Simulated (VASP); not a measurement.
# AgC18 in VASP: a series of runs

AgC18 is run at these levels: PBEsol; tasks: single point.

All numbers are computed with VASP 6.6.1; they aren't measurements. Logs are shortened: lines on timing, memory, paths and dates and some standing lists are left out, and cuts for length are marked.

**1. The cell of the first run**

The cell holds a slab with vacuum, 19 atoms: a = 7.398 Å, b = 7.398 Å, c = 12.000 Å, α = 90.00°, β = 90.00°, γ = 120.00°.

**2. Single point, PBEsol, collinear spin**

INCAR reads:

```
SYSTEM = AgC18
  PREC = Accurate
  ENCUT = 520
  EDIFF = 1E-7
  ISMEAR = -1
  SIGMA = 0.02
  LREAL = Auto
  LASPH = .TRUE.
  NELM = 150
  ALGO = Normal
  ISIF = 2
  LWAVE = .FALSE.
  LCHARG = .TRUE.
  ISPIN = 2
  MAGMOM = 0 0 0 0 0 0 0 0 0 0 0 0 0 0 0 0 0 0 0.07
  LORBIT = 11
  LMAXMIX = 4
  GGA = PS
  LELF = .TRUE.
  LVHAR = .TRUE.
  NBANDS = 60
```

KPOINTS reads:

```
Automatic mesh
0
G
  2 2 1
  0 0 0
```

POSCAR reads:

```
AgC18
1.0
    7.3980000000      0.0000000000      0.0000000000
   -3.6990000000      6.4068560000      0.0000000000
    0.0000000000      0.0000000000     12.0000000000
C Ag
18 1
Direct
   -0.0030492160     -0.0092692890      0.0807803333
    0.2199187808      0.1022155016      0.0803808333
   -0.0023260648      0.3251137531      0.0803212500
    0.2179216633      0.4343323777      0.0824581667
   -0.0023329751      0.6570531630      0.0803089167
    0.2179284592      0.7680896839      0.0824406667
    0.3312541895     -0.0078717237      0.0806449167
    0.5522283202      0.1025988410      0.0806592500
    0.3312459072      0.3236194165      0.0806570833
    0.5522351391      0.4341277531      0.0806708333
    0.3286321867      0.6565744571      0.0883420833
    0.5548920294      0.7697029557      0.0882117500
    0.6655322397     -0.0081612573      0.0824021667
    0.8857950802      0.1010973245      0.0803101667
    0.6635619468      0.3240352210      0.0804059167
    0.8865312076      0.4355217286      0.0807847500
    0.6655413148      0.6581902262      0.0824245833
    0.8857891515      0.7691922528      0.0803116667
    0.4389570310      0.7120854597      0.2824841667
```

Potentials or basis: VASP PAW PBE potentials, release 64 (C, Ag).

The run is started by

```console
$ cat potpaw_PBE.64/C/POTCAR potpaw_PBE.64/Ag/POTCAR > POTCAR
$ mpirun -np 1 vasp_std > vasp.out
```

OUTCAR:

```text
SYSTEM = AgC18
   PREC = Accurate
   ENCUT = 520
   EDIFF = 1E-7
   ISMEAR = -1
   LREAL = Auto
   LASPH = .TRUE.
   NELM = 150
   ISIF = 2
   ISPIN = 2
   LORBIT = 11
   GGA = PS

 ion  position               nearest neighbor table
   1  0.997  0.991  0.081-  14 1.42  18 1.42   2 1.43
   2  0.220  0.102  0.080-   9 1.42   7 1.42   1 1.43
   3  0.998  0.325  0.080-   4 1.41  16 1.42  14 1.44
   4  0.218  0.434  0.082-   3 1.41  11 1.43   9 1.44
   5  0.998  0.657  0.080-   6 1.41  16 1.42  18 1.44
   6  0.218  0.768  0.082-   5 1.41  11 1.43   7 1.44
   7  0.331  0.992  0.081-   8 1.42   2 1.42   6 1.44
   8  0.552  0.103  0.081-   7 1.42  15 1.42  13 1.44
   9  0.331  0.324  0.081-  10 1.42   2 1.42   4 1.44
  10  0.552  0.434  0.081-   9 1.42  15 1.42  17 1.44
  11  0.329  0.657  0.088-   6 1.43   4 1.43  12 1.45  19 2.43
  12  0.555  0.770  0.088-  13 1.42  17 1.43  11 1.45  19 2.45
  13  0.666  0.992  0.082-  14 1.41  12 1.42   8 1.44
  14  0.886  0.101  0.080-  13 1.41   1 1.42   3 1.44
  15  0.664  0.324  0.080-  10 1.42   8 1.42  16 1.43
  16  0.887  0.436  0.081-   5 1.42   3 1.42  15 1.43
  17  0.666  0.658  0.082-  18 1.41  12 1.43  10 1.44
  18  0.886  0.769  0.080-  17 1.41   1 1.42   5 1.44
  19  0.439  0.712  0.282-  11 2.43  12 2.45

  LATTYP: Found a hexagonal cell.
 ALAT       =     7.3980000000
 C/A-ratio  =     1.6220600162

  Lattice vectors:

 A1 = (   7.3980000000,   0.0000000000,   0.0000000000)
 A2 = (  -3.6990000000,   6.4068560000,   0.0000000000)
 A3 = (   0.0000000000,   0.0000000000,  12.0000000000)

Analysis of symmetry for initial positions (statically):
=====================================================================
 Subroutine PRICEL returns:
 Original cell was already a primitive cell.

 Routine SETGRP: Setting up the symmetry group for a
 hexagonal supercell.

 Subroutine GETGRP returns: Found  1 space group operations
 (whereof  1 operations were pure point group operations)
 out of a pool of 24 trial point group operations.

The static configuration has the point symmetry C_1 .

Analysis of symmetry for dynamics (positions and initial velocities):
=====================================================================
 Subroutine PRICEL returns:
 Original cell was already a primitive cell.

 Routine SETGRP: Setting up the symmetry group for a
 hexagonal supercell.

 Subroutine GETGRP returns: Found  1 space group operations
 (whereof  1 operations were pure point group operations)
 out of a pool of 24 trial point group operations.

The dynamic configuration has the point symmetry C_1 .

Analysis of structural, dynamic, and magnetic symmetry:
=====================================================================
 Subroutine PRICEL returns:
 Original cell was already a primitive cell.

 Routine SETGRP: Setting up the symmetry group for a
 hexagonal supercell.

 Subroutine GETGRP returns: Found  1 space group operations
 (whereof  1 operations were pure point group operations)
 out of a pool of 24 trial point group operations.

The overall configuration has the point symmetry C_1 .

 Subroutine INISYM returns: Found  1 space group operations
 (whereof  1 operations are pure point group operations),
 and found     1 'primitive' translations

----------------------------------------------------------------------------------------

                                     Primitive cell

  volume of cell :     568.7750

  direct lattice vectors                    reciprocal lattice vectors
     7.398000000  0.000000000  0.000000000     0.135171668  0.078041398  0.000000000
    -3.699000000  6.406856000  0.000000000     0.000000000  0.156082796  0.000000000
     0.000000000  0.000000000 12.000000000     0.000000000  0.000000000  0.083333333

  length of vectors
     7.398000000  7.398000054 12.000000000     0.156082797  0.156082796  0.083333333

  position of ions in fractional coordinates (direct lattice)
     0.996950784  0.990730711  0.080780333
     0.219918781  0.102215502  0.080380833
     0.997673935  0.325113753  0.080321250
     0.217921663  0.434332378  0.082458167
     0.997667025  0.657053163  0.080308917
     0.217928459  0.768089684  0.082440667
[... 11 lines left out ...]
     0.885789151  0.769192253  0.080311667
     0.438957031  0.712085460  0.282484167

  ion indices of the primitive-cell ions
   primitive index   ion index
                 1           1
                 2           2
                 3           3
                 4           4
                 5           5
                 6           6
[... 11 lines left out ...]
                18          18
                19          19

----------------------------------------------------------------------------------------

 KPOINTS: Automatic mesh

Automatic generation of k-mesh.
 Grid dimensions read from file:
 generate k-points for:    2    2    1

 Generating k-lattice:

  Cartesian coordinates                     Fractional coordinates (reciprocal lattice)
     0.067585834  0.039020699  0.000000000     0.500000000  0.000000000  0.000000000
     0.000000000  0.078041398  0.000000000     0.000000000  0.500000000  0.000000000
     0.000000000  0.000000000  0.083333333     0.000000000  0.000000000  1.000000000

  Length of vectors
     0.078041399  0.078041398  0.083333333

  Shift w.r.t. Gamma in fractional coordinates (k-lattice)
     0.000000000  0.000000000  0.000000000

 Subroutine IBZKPT returns following result:
 ===========================================

 Found      4 irreducible k-points:

 Following reciprocal coordinates:
            Coordinates               Weight
  0.000000  0.000000  0.000000      1.000000
  0.500000  0.000000  0.000000      1.000000
  0.000000  0.500000  0.000000      1.000000
  0.500000  0.500000  0.000000      1.000000
   k-points           NKPTS =      4   k-points in BZ     NKDIM =      4   number of bands    NBANDS=     60
   number of dos      NEDOS =    301   number of ions     NIONS =     19
   total plane-waves  NPLWV = 282240
   dimension x,y,z NGX =    56 NGY =   56 NGZ =   90
   dimension x,y,z NGXF=   112 NGYF=  112 NGZF=  180
   ions per type =              18   1
   NGX,Y,Z   is equivalent  to a cutoff of  12.58, 12.58, 12.47 a.u.
   NGXF,Y,Z  is equivalent  to a cutoff of  25.17, 25.17, 24.94 a.u.
 SYSTEM =  AgC18
   PREC   = accura    normal or accurate (medium, high low for compatibility)
   ISTART =      0    job   : 0-new  1-cont  2-samecut
   ICHARG =      2    charge: 1-file 2-atom 10-const
   ISPIN  =      2    spin polarized calculation?
   LNONCOLLINEAR =      F non collinear calculations
   LSORBIT =      F    spin-orbit coupling
   LASPH  =      T    aspherical Exc in radial PAW
   ENCUT  =  520.0 eV  38.22 Ry    6.18 a.u.  13.76 13.76 22.31*2*pi/ulx,y,z
   NELM   =    150;   NELMIN=  2; NELMDL= -5     # of ELM steps
   EDIFF  = 0.1E-06   stopping-criterion for ELM
   LREAL  =      T    real-space projection
   EDIFFG = 0.1E-05   stopping-criterion for IOM
   NSW    =      0    number of steps for IOM
   IBRION =     -1    ionic relax: 0-MD 1-quasi-New 2-CG
   NFREE  =      0    steps in history (QN), initial steepest desc. (CG)
   ISIF   =      2    stress and relaxation
   ISYM   =      2    0-nonsym 1-usesym 2-fastsym
   POTIM  = 0.5000    time-step for ionic-motion
   TEBEG  =    0.0;   TEEND  =   0.0 temperature during run
   PSTRESS=    0.0 pullay stress
   NELECT =      83.0000    total number of electrons
   NUPDOWN=      -1.0000    fix difference up-down
   EMIN   =  10.00;   EMAX   =-10.00  energy-range for DOS
   EFERMI =   0.00;   METHOD = LEGACY
   ISMEAR =    -1;   SIGMA  =   0.02  broadening in eV -4-tet -1-fermi 0-gaus
   EFERMI_NEDOS =   21; number of points for ismear=-14 and -15
   IALGO  =     38    algorithm
   IMIX   =      4    mixing-type and parameters
     AMIX     =   0.40;   BMIX     =  1.00
     AMIX_MAG =   1.60;   BMIX_MAG =  1.00
  volume/ion in A,a.u.               =      29.94       202.01
  Fermi-wavevector in a.u.,A,eV,Ry     =   0.861894  1.628744 10.107249  0.742862
  Thomas-Fermi vector in A             =   1.979616
   LORBIT       =     11    0 simple, 1 ext, 2 COOP (PROOUT), +10 PAW based schemes
   GGA     = PS    functional components
   LHFCALC =     F    Hartree Fock is set to
   AEXX    =    0.0000 exact exchange contribution
   IVDW    =     0    specifies the selected vdW correction
   LEPSILON=     F    determine dielectric tensor
   LRPA    =     F    only Hartree local field effects (RPA)
 spin polarized calculation
  energy-cutoff  :      520.00
  volume of cell :      568.78
 maximum number of plane-waves:     15363
 NGX is ok and might be reduce to    56

 number of electron      82.9999999 magnetization       0.4715537

 Free energy of the ion-electron system (eV)
  ---------------------------------------------------
  ext. energy  EPLUGINS =         0.00000000
  ---------------------------------------------------
  free energy    TOTEN  =      -173.54501867 eV

  energy without entropy =     -173.53309300  energy(sigma->0) =     -173.53905583

 E-fermi :  -1.2754     XC(G=0):  -4.2180

 val. band max:       -1.2771201789   @ k =   0.0000   0.5000   0.0000
 cond. band min:      -1.2219800090   @ k =   0.0000   0.0000   0.0000
 fundamental gap:      0.0551401699
 Fermi energy:        -1.2754015059

 spin component 1

 k-point     1 :       0.0000    0.0000    0.0000
  band No.  band energies     occupation
      1     -20.8169      1.00000
      2     -18.3396      1.00000
      3     -18.3130      1.00000
      4     -18.1989      1.00000
      5     -18.1982      1.00000
      6     -18.1767      1.00000
[... 45 lines left out ...]
     52       3.6418      0.00000
     53       3.7153      0.00000
[... 166 lines left out ...]
     52       3.5184      0.00000
     53       4.0368      0.00000
 Fermi energy:        -1.2754015059

 spin component 2

 k-point     1 :       0.0000    0.0000    0.0000
  band No.  band energies     occupation
      1     -20.8195      1.00000
      2     -18.3425      1.00000
      3     -18.3109      1.00000
      4     -18.2020      1.00000
      5     -18.1988      1.00000
      6     -18.1787      1.00000
[... 45 lines left out ...]
     52       3.6611      0.00000
     53       3.7572      0.00000
[... 166 lines left out ...]
     52       3.7336      0.00000
     53       4.1836      0.00000
 [bands above 53 left out]

------------------------ aborting loop because EDIFF is reached ----------------------------------------

  FORCE on cell =-STRESS in cart. coord.  units (eV):
  Direction    XX          YY          ZZ          XY          YZ          ZX
  --------------------------------------------------------------------------------------
  -------------------------------------------------------------------------------------
  Total       -0.6166319      0.5838551     -0.1386720     -1.0509354     -0.0026512     -0.0081342
  in kB       -1.7369849      1.6446561     -0.3906238     -2.9603706     -0.0074681     -0.0229132
  external PRESSURE =      -0.1609842 kB  Pullay stress =       0.0000000 kB

 VOLUME and BASIS-vectors are now :
 -----------------------------------------------------------------------------
  energy-cutoff  :      520.00
  volume of cell :      568.78
      direct lattice vectors                 reciprocal lattice vectors
     7.398000000  0.000000000  0.000000000     0.135171668  0.078041398  0.000000000
    -3.699000000  6.406856000  0.000000000     0.000000000  0.156082796  0.000000000
     0.000000000  0.000000000 12.000000000     0.000000000  0.000000000  0.083333333

 POSITION                                       TOTAL-FORCE (eV/Angst)
 -----------------------------------------------------------------------------------
      3.71073      6.34747      0.96936         0.007718      0.004320      0.001093
      1.24886      0.65488      0.96457        -0.004686      0.003555     -0.004661
      6.17820      2.08296      0.96385        -0.000401      0.001318      0.001679
      0.00559      2.78271      0.98950         0.002679     -0.003537     -0.000770
      4.95030      4.20964      0.96371        -0.000338      0.001067      0.004326
     -1.22893      4.92104      0.98929        -0.006347     -0.000238      0.001699
[... 11 lines left out ...]
      3.70783      4.92810      0.96374         0.002737      0.000076     -0.000160
      0.61340      4.56223      3.38981         0.002098      0.001730     -0.000430
 -----------------------------------------------------------------------------------
    total drift:                               -0.004885     -0.040475      0.040776

  FREE ENERGIE OF THE ION-ELECTRON SYSTEM (eV)
  ---------------------------------------------------
  free  energy   TOTEN  =      -173.5450186704 eV

  energy  without entropy=     -173.5330929960  energy(sigma->0) =     -173.53905583

 total charge

# of ion       s       p       d       tot
------------------------------------------
    1        0.857   1.789   0.000   2.646
    2        0.857   1.791   0.000   2.648
    3        0.858   1.787   0.000   2.645
    4        0.858   1.784   0.000   2.642
    5        0.858   1.787   0.000   2.645
    6        0.858   1.784   0.000   2.642
[... 11 lines left out ...]
   18        0.858   1.787   0.000   2.645
   19        0.344   0.074   9.315   9.733
--------------------------------------------------
tot         15.773  32.200   9.315  57.287

 magnetization (x)

# of ion       s       p       d       tot
------------------------------------------
    1       -0.000  -0.006   0.000  -0.006
    2       -0.000  -0.006   0.000  -0.006
    3       -0.000  -0.002   0.000  -0.002
    4        0.000   0.003   0.000   0.003
    5       -0.000  -0.002   0.000  -0.002
    6        0.000   0.003   0.000   0.003
[... 11 lines left out ...]
   18        0.000  -0.000   0.000  -0.000
   19        0.179   0.010  -0.012   0.176
--------------------------------------------------
tot          0.181  -0.019  -0.012   0.150
```

Run time: 20 min. Hardware: 1 thread of Intel Xeon 8259CL, shared host; peak memory 0.89 GiB.

What came out:

```yaml
Free_energy: -173.5450 eV
Largest_force: 0.010 eV/Å
Net_moment: 0.47 μB per cell
Site_moments: C -0.01, -0.00, +0.00 (each value once); Ag +0.18 μB
Valence_electrons_inside_the_program's_atomic_spheres: C 2.65, 2.64, 2.62, 2.63 (each value once); Ag 9.73
```

Forces on the atoms (eV/Å):
```
C    0.008  0.004  0.001
C   -0.005  0.004 -0.005
C    0.000  0.001  0.002
C    0.003 -0.004 -0.001
C    0.000  0.001  0.004
C   -0.006  0.000  0.002
C   -0.004  0.003 -0.002
C   -0.002  0.003  0.000
C    0.003 -0.008  0.004
C    0.001  0.003  0.000
C    0.001 -0.010  0.001
C   -0.003 -0.006 -0.004
C   -0.002  0.001 -0.003
C    0.007  0.000  0.000
C   -0.002  0.003  0.007
C    0.003  0.001 -0.002
C   -0.004  0.002 -0.004
C    0.003  0.000  0.000
Ag   0.002  0.002  0.000
```

Caveat: the k points lie up to 0.49 Å⁻¹ apart; there is no dipole correction, which matters where the two faces differ; the PAW data sets were made with another functional, which shifts forces and pressure a little.

[end of part 1 of 2]
